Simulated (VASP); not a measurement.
## SnH2: relaxation of cell and atoms with PBE

Crystal: SnH2.

```
Sn H
1.0
     2.95788    0.00000    0.00000
     0.00000    2.95788    0.00000
     0.00000    0.00000    4.94359
Sn H
1 2
Direct
  0.50000 0.50000 0.50000
  0.00000 0.50000 0.00000
  0.50000 0.00000 0.00000
```

The cell was generated, and may not be a known phase.

```json
{"Program": "VASP 6.6.1", "Task": "relaxation of cell and atoms", "Functional": "PBE", "Potentials or basis": "VASP PAW PBE potentials, release 64 (Sn_d, H)", "Cutoff": "500 eV", "k mesh": "6 × 6 × 4", "Occupations": "gaussian, width 0.1 eV", "Spin": "no spin polarisation", "Dipole correction": "no", "Further INCAR settings": "ALGO = Normal; EDIFF = 1e-07; IBRION = 2; EDIFFG = -0.04; NSW = 90; ISIF = 3"}
```

```
Relaxed volume                        : 11.88 Å³/atom
Relaxed cell                          : a = 3.266 Å, b = 3.266 Å, c = 3.342 Å, α = 90.00°, β = 90.00°, γ = 90.00°
Space group after relaxing (to 0.1 Å) : P4/mmm (No. 123)
Energy gained by relaxing             : 446.0 meV/atom
Ionic steps                           : 12
Pressure after relaxing               : 0.0 GPa
Band gap on the k mesh                : zero (bands 8 and 9 overlap by 5.30 eV)
```

Stress tensor (GPa, compression positive):
```
 0.25  0.00  0.00
 0.00  0.25  0.00
 0.00  0.00 -0.46
```

Step by step:
```tsv
step	energy change (eV)	largest force (eV/Å)	pressure (GPa)	volume (Å³)
1	0.0000	0.0000	-5.32	43.25
2	-0.2821	0.0000	-4.65	40.26
3	-0.7794	0.0000	9.86	31.35
4	-1.0994	0.0000	8.01	31.70
5	-0.8399	0.0000	17.85	31.80
6	-1.1464	0.0000	11.56	31.94
7	-1.2464	0.0000	8.43	31.89
8	-1.2453	0.0000	8.79	31.91
9	-1.3241	0.0000	2.90	34.11
10	-1.3358	0.0000	-0.39	35.76
11	-1.3362	0.0000	0.05	35.52
12	-1.3379	0.0000	0.01	35.64
```

Final structure:
```xyz
3
Lattice="3.2656 0.0000 0.0000 0.0000 3.2656 0.0000 0.0000 0.0000 3.3421" Properties=species:S:1:pos:R:3 pbc="T T T"
Sn    1.6328    1.6328    1.6710
H     0.0000    1.6328    0.0000
H     1.6328    3.2656    0.0000
```

Levels at points of the mesh, in eV from the Fermi level:
```tsv
k point	band 5	band 6	band 7	band 8	band 9	band 10	band 11	band 12
(0.00, 0.00, 0.00)	-21.44	-11.55	0.06	1.81	2.86	3.60	3.60	7.68
(0.50, 0.00, 0.00)	-21.44	-9.00	-6.55	2.81	4.38	4.96	5.60	9.65
(0.50, 0.50, 0.00)	-21.37	-5.48	-5.31	-5.31	2.06	6.01	6.01	7.35
(0.00, 0.00, 0.50)	-21.45	-8.03	-7.97	0.51	5.91	5.91	8.44	8.93
(0.50, 0.00, 0.50)	-21.38	-5.57	-5.53	-3.35	-2.49	6.17	7.90	11.45
(0.50, 0.50, 0.50)	-21.37	-2.77	-2.43	-2.43	-0.94	-0.73	-0.73	5.12
```

It took 110 s on 1 thread of Intel Xeon 8481C (shared host), peak memory 0.17 GiB.

Caveat: the volume moved by over 15 % at a fixed basis, so the end points are rough; spin-orbit coupling is left out, which moves the levels of the heavy elements.
